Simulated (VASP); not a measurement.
# SnSe2 in VASP: single point with PBE

Aim: the single point of SnSe2 with PBE.

All numbers are computed with VASP 6.6.1; they aren't measurements. Logs are shortened: lines on timing, memory, paths and dates and some standing lists are left out, and cuts for length are marked.

### 1 The cell of the first run

The cell holds a slab with vacuum, 3 atoms: a = 3.792 Å, b = 3.792 Å, c = 24.540 Å, α = 90.00°, β = 90.00°, γ = 120.00°.

### 2 Single point, PBE

INCAR reads:

```
  ALGO = Normal
  DIPOL = 0.5 0.5 0.373
  EDIFF = 1E-6
  ENCUT = 400
  GGA = PE
  GGA_COMPAT = False
  IDIPOL = 3
  ISIF = 2
  ISMEAR = 0
  LASPH = True
  LCHARG = False
  LDIPOL = True
  LREAL = False
  LWAVE = False
  NBANDS = 20
  NELM = 120
  NELMDL = -8
  PREC = Accurate
  SIGMA = 0.04
```

KPOINTS reads:

```
k-points
0
Gamma
  12 12 1
```

POSCAR reads:

```
SnSe2
1.0
    3.7916620937      0.0000000000      0.0000000000
   -1.8958310468      3.2836756957      0.0000000000
    0.0000000000      0.0000000000     24.5400000000
Se Sn
2 1
Direct
    0.3333333333      0.6666666667      0.3077773350
    0.6666666667      0.3333333333      0.4388930679
    0.0000000000      0.0000000000      0.3732934525
```

Potentials or basis: VASP PAW PBE potentials, release 64 (Se, Sn_d).

Started as:

```
cat potpaw_PBE.64/Se/POTCAR potpaw_PBE.64/Sn_d/POTCAR > POTCAR
mpirun -np 1 vasp_std > vasp.out
```

OUTCAR:

```text
EDIFF = 1E-6
   ENCUT = 400
   GGA = PE
   ISIF = 2
   ISMEAR = 0
   LASPH = True
   LREAL = False
   NELM = 120
   NELMDL = -8
   PREC = Accurate

 ion  position               nearest neighbor table
   1  0.333  0.667  0.308-   3 2.72   3 2.72   3 2.72
   2  0.667  0.333  0.439-   3 2.72   3 2.72   3 2.72
   3  0.000  0.000  0.373-   1 2.72   1 2.72   1 2.72   2 2.72   2 2.72   2 2.72

  LATTYP: Found a hexagonal cell.
 ALAT       =     3.7916620937
 C/A-ratio  =     6.4720957178

  Lattice vectors:

 A1 = (   3.7916620937,   0.0000000000,   0.0000000000)
 A2 = (  -1.8958310468,   3.2836756957,   0.0000000000)
 A3 = (   0.0000000000,   0.0000000000,  24.5400000000)

Analysis of symmetry for initial positions (statically):
=====================================================================
 Subroutine PRICEL returns:
 Original cell was already a primitive cell.

 Routine SETGRP: Setting up the symmetry group for a
 hexagonal supercell.

 Subroutine GETGRP returns: Found  6 space group operations
 (whereof  6 operations were pure point group operations)
 out of a pool of 24 trial point group operations.

The static configuration has the point symmetry C_3v.

Analysis of symmetry for dynamics (positions and initial velocities):
=====================================================================
 Subroutine PRICEL returns:
 Original cell was already a primitive cell.

 Routine SETGRP: Setting up the symmetry group for a
 hexagonal supercell.

 Subroutine GETGRP returns: Found  6 space group operations
 (whereof  6 operations were pure point group operations)
 out of a pool of 24 trial point group operations.

The dynamic configuration has the point symmetry C_3v.

 Subroutine INISYM returns: Found  6 space group operations
 (whereof  6 operations are pure point group operations),
 and found     1 'primitive' translations

----------------------------------------------------------------------------------------

                                     Primitive cell

  volume of cell :     305.5374

  direct lattice vectors                    reciprocal lattice vectors
     3.791662094  0.000000000  0.000000000     0.263736582  0.152268387  0.000000000
    -1.895831047  3.283675696  0.000000000     0.000000000  0.304536773  0.000000000
     0.000000000  0.000000000 24.540000000     0.000000000  0.000000000  0.040749796

  length of vectors
[... 83 lines left out ...]
   NFREE  =      0    steps in history (QN), initial steepest desc. (CG)
   ISIF   =      2    stress and relaxation
   ISYM   =      2    0-nonsym 1-usesym 2-fastsym
   POTIM  = 0.5000    time-step for ionic-motion
   TEBEG  =    0.0;   TEEND  =   0.0 temperature during run
   PSTRESS=    0.0 pullay stress
   NELECT =      26.0000    total number of electrons
   NUPDOWN=      -1.0000    fix difference up-down
   EMIN   =  10.00;   EMAX   =-10.00  energy-range for DOS
   EFERMI =   0.00;   METHOD = LEGACY
   ISMEAR =     0;   SIGMA  =   0.04  broadening in eV -4-tet -1-fermi 0-gaus
   EFERMI_NEDOS =   21; number of points for ismear=-14 and -15
   IALGO  =     38    algorithm
   IMIX   =      4    mixing-type and parameters
     AMIX     =   0.40;   BMIX     =  1.00
     AMIX_MAG =   1.60;   BMIX_MAG =  1.00
  volume/ion in A,a.u.               =     101.85       687.29
  Fermi-wavevector in a.u.,A,eV,Ry     =   0.720075  1.360745  7.054732  0.518508
  Thomas-Fermi vector in A             =   1.809434
   LORBIT       =      0    0 simple, 1 ext, 2 COOP (PROOUT), +10 PAW based schemes
   GGA     = PE    functional components
   LHFCALC =     F    Hartree Fock is set to
   AEXX    =    0.0000 exact exchange contribution
   IVDW    =     0    specifies the selected vdW correction
   LEPSILON=     F    determine dielectric tensor
   LRPA    =     F    only Hartree local field effects (RPA)
 non-spin polarized calculation
 Gauss-broadening in eV      SIGMA  =   0.04
  energy-cutoff  :      400.00
  volume of cell :      305.54
 maximum number of plane-waves:      5580
 NGX is ok and might be reduce to    28
   NGX = 13   NGY = 13   NGZ = 81

 dipolmoment           0.000000      0.000000     -0.000001 electrons x Angstroem

 number of electron      25.9999985 magnetization

 dipolmoment           0.000000      0.000000      0.000300 electrons x Angstroem

 Free energy of the ion-electron system (eV)
  ---------------------------------------------------
  ext. energy  EPLUGINS =         0.00000000
  ---------------------------------------------------
  free energy    TOTEN  =       -11.83683715 eV

  energy without entropy =      -11.83683715  energy(sigma->0) =      -11.83683715

 E-fermi :  -3.0912     XC(G=0):  -2.8353

 val. band max:       -3.3560289962   @ k =   0.0833   0.0000   0.0000
 cond. band min:      -2.6165109881   @ k =   0.5000   0.0000   0.0000
 fundamental gap:      0.7395180081
 Fermi energy:        -3.0911606415

 k-point     1 :       0.0000    0.0000    0.0000
  band No.  band energies     occupation
      1     -24.5690      2.00000
      2     -24.5690      2.00000
      3     -24.5247      2.00000
      4     -24.5149      2.00000
      5     -24.5149      2.00000
      6     -16.9975      2.00000
[... 426 lines left out ...]
     19       5.3994      0.00000
     20       5.4144      0.00000

------------------------ aborting loop because EDIFF is reached ----------------------------------------

 vacuum level on the upper side and lower side of the slab       (xc-potential included)        -0.005        -0.009

  FORCE on cell =-STRESS in cart. coord.  units (eV):
  Direction    XX          YY          ZZ          XY          YZ          ZX
  --------------------------------------------------------------------------------------
  -------------------------------------------------------------------------------------
  Total        1.3891841      1.3891841      0.3554661      0.0000000     -0.0000000     -0.0000000
  in kB        7.2846040      7.2846040      1.8639933      0.0000000     -0.0000000     -0.0000000
  external PRESSURE =       5.4777338 kB  Pullay stress =       0.0000000 kB

 VOLUME and BASIS-vectors are now :
 -----------------------------------------------------------------------------
  energy-cutoff  :      400.00
  volume of cell :      305.54
      direct lattice vectors                 reciprocal lattice vectors
     3.791662094  0.000000000  0.000000000     0.263736582  0.152268387  0.000000000
    -1.895831047  3.283675696  0.000000000     0.000000000  0.304536773  0.000000000
     0.000000000  0.000000000 24.540000000     0.000000000  0.000000000  0.040749796

 POSITION                                       TOTAL-FORCE (eV/Angst)
 -----------------------------------------------------------------------------------
     -0.00000      2.18912      7.55286         0.000000      0.000000     -0.128029
      1.89583      1.09456     10.77044         0.000000      0.000000      0.111278
      0.00000      0.00000      9.16062        -0.000000     -0.000000      0.016750
 -----------------------------------------------------------------------------------
    total drift:                               -0.000000     -0.000000     -0.000741

  FREE ENERGIE OF THE ION-ELECTRON SYSTEM (eV)
  ---------------------------------------------------
  free  energy   TOTEN  =       -11.8368371463 eV

  energy  without entropy=      -11.8368371463  energy(sigma->0) =      -11.83683715

 vacuum level on the upper side and lower side of the slab         2.499         2.503
```

OSZICAR:

```text
N       E                     dE             d eps       ncg     rms          rms(c)
DAV:   1     0.162403519495E+03    0.16240E+03   -0.97410E+03   912   0.834E+02
DAV:   2     0.611638616069E+01   -0.15629E+03   -0.15212E+03   964   0.205E+02
DAV:   3    -0.116669923364E+02   -0.17783E+02   -0.17714E+02  1000   0.816E+01
DAV:   4    -0.120996720767E+02   -0.43268E+00   -0.43215E+00   996   0.155E+01
[... 14 lines left out ...]
DAV:  19    -0.118368222659E+02   -0.28204E-04   -0.43548E-07   856   0.330E-03    0.142E-03
DAV:  20    -0.118368303749E+02   -0.81090E-05   -0.11843E-07   856   0.178E-03    0.122E-03
DAV:  21    -0.118368349266E+02   -0.45517E-05   -0.70004E-08   820   0.136E-03    0.400E-04
DAV:  22    -0.118368365615E+02   -0.16349E-05   -0.25904E-08   824   0.685E-04    0.189E-04
DAV:  23    -0.118368371463E+02   -0.58483E-06   -0.73854E-09   728   0.404E-04
   1 F= -.11836837E+02 E0= -.11836837E+02  d E =-.860378E-22
```

It took 4 min on 1 thread of Intel Xeon (Emerald Rapids), shared host; peak memory 0.35 GiB.

What came out:

* Free energy: -11.8368 eV
* Largest force: 0.128 eV/Å
* Band gap on the k mesh: 0.74 eV (least direct gap 1.12 eV)

Forces in eV/Å, atoms in the order of the input:
```
Se   0.000  0.000 -0.128
Se   0.000  0.000  0.111
Sn   0.000  0.000  0.017
```

Levels at points of the mesh, in eV from the valence-band top:
```csv
k point,band 11,band 12,band 13,band 14,band 15,band 16
"(0.00, 0.00, 0.00)",-0.45,-0.06,-0.06,1.65,3.18,4.67
"(0.50, 0.00, 0.00)",-2.22,-0.85,-0.38,0.74,4.06,5.22
```

Caveat: semilocal functionals underestimate gaps, and a narrow one can read as zero; spin-orbit coupling is left out, which moves the levels of the heavy elements.
